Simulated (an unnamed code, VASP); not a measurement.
ScHBr2 in VASP and in the unnamed code

Contents of INCAR:

```
ALGO = Normal
EDIFF = 1E-6
EDIFFG = -0.01
ENCUT = 600
GGA = PE
IBRION = 2
ISIF = 3
ISMEAR = 0
LASPH = T
LCHARG = F
LREAL = F
LWAVE = F
NELM = 100
NSW = 100
PREC = Accurate
SIGMA = 0.02
```

KPOINTS

```
k-points
0
Gamma
  6 6 6
```

POSCAR

```
ScHBr2
1.0
    5.1921264000      0.0000000000      0.0000000000
    0.0000000000      5.1921264000      0.0000000000
    0.0000000000      0.0000000000      5.1921264000
Sc H Br
1 1 2
Direct
    0.0000000000      0.0000000000      0.0000000000
    0.0000000000      0.0000000000      0.5000000000
    0.5000000000      0.0000000000      0.0000000000
    0.0000000000      0.5000000000      0.0000000000
```

Input for the unnamed code:

```yaml
crystal:
  lattice:
    - [5.1921264, 0.0, 0.0]
    - [0.0, 5.1921264, 0.0]
    - [0.0, 0.0, 5.1921264]
  atoms:
    - { symbol: Sc, position: [0.0, 0.0, 0.0] }
    - { symbol: H, position: [0.0, 0.0, 0.5] }
    - { symbol: Br, position: [0.5, 0.0, 0.0] }
    - { symbol: Br, position: [0.0, 0.5, 0.0] }
basis:
  ecutwfc: 420
kpoints:
  mp_grid: { grid: [6, 6, 6] }
hamiltonian:
  xc: pbe
scf:
  occupations: { method: gaussian, width: 0.02 }
output:
  forces: true
  stress: true
  eigenvalues: true
  write_density: true
  write_potential: true
  elf: true
  volumetric_format: npy
relax:
  adjacent_minimum: "off"
  f_tol: 0.01
  max_steps: 80
  cell: { stress_tol: 0.05 }
```

Alike in both runs: task relaxation of cell and atoms; functional PBE; k mesh 6 × 6 × 6; occupations gaussian, width 0.02 eV; no spin polarisation.

```csv
,VASP,unnamed code
version,VASP 6.6.1,unnamed code
potentials or method,"VASP PAW PBE potentials, release 64 (Sc_sv, H, Br), cutoff 600 eV","scalar-relativistic, plane waves, PAW"
valence electrons in the cell,26,26
```

The unnamed code gave:

```
gap on the k mesh at the Fermi level, each at its own relaxed structure (eV) : 1.72
relaxed volume (Å³/atom)                                                     : 27.33
relaxed length of the cell vector where the two differ most in proportion (Å)              : 5.272
```

Task: Estimate VASP's values.

Result: gap on the k mesh at the Fermi level, each at its own relaxed structure (eV): 1.71; relaxed volume (Å³/atom): 27.37; relaxed length of the cell vector where the two differ most in proportion (Å): 5.277.

Noted on VASP's run: the volume moved by over 15 %.

Time and hardware:

|  | VASP | unnamed code |
| --- | --- | --- |
| wall time | not given | 57 s |
| run on | 1 core | 1 thread |
| processor | Intel Xeon 6975P-C (Granite Rapids) | Arm Neoverse V1 |
| launch command | `mpirun -np 1 vasp_std > vasp.out` | `dft run input.yaml --threads 1 --pin off --max-ram 2048MiB --backend cpu --events-out ev --progress --plain --runs-dir out` |

Each time is that of a single run on a host shared with other jobs, which can slow it. The unnamed code's time covers its whole relaxation, of 8 steps. The unnamed code was a development build. These times show the scale of the cost.
